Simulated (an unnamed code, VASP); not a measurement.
## Two plane-wave programs on Mg

```
CELL_PARAMETERS angstrom
0.00000 3.47533 3.47533
3.47533 0.00000 3.47533
3.47533 3.47533 0.00000
ATOMIC_POSITIONS crystal
Mg 0.12500 0.12500 0.12500
Mg 0.87500 0.87500 0.87500
```

Alike in both runs: task single point; functional LDA; k mesh 9 × 9 × 9; occupations fermi-dirac, width 0.1 eV; no spin polarisation.

|  | VASP | unnamed code |
| --- | --- | --- |
| version | VASP 6.6.1 | unnamed code |
| potentials or method | VASP PAW LDA potentials, release 64 (Mg), cutoff 520 eV | plane waves (420 eV) with PAW, scalar-relativistic |
| valence electrons in the cell | 4 | 20 |

|  | VASP | unnamed code | unnamed code less VASP |
| --- | --- | --- | --- |
| pressure (GPa) | -1.2 | -1.1 | +0.09 |

LDA's correlation is that of Perdew and Zunger in VASP and of Perdew and Wang (1992) in the unnamed code. VASP's potentials hold 4 valence electrons a cell and the unnamed code's 20, so a difference there can come from the potentials and not from the codes.

Time and hardware:

- unnamed code: 0.62 s of wall time on 2 threads of an Intel Xeon Platinum 8559C (Emerald Rapids), started by `dft run input.yaml --threads 2 --pin off --max-ram 5120MiB --backend cpu --events-out ev --progress --plain --runs-dir out`.

Each run was timed once on a host shared with other jobs, which can slow it. A time includes anything else that the run computed. The unnamed code was a development build. These times show the scale of the cost.
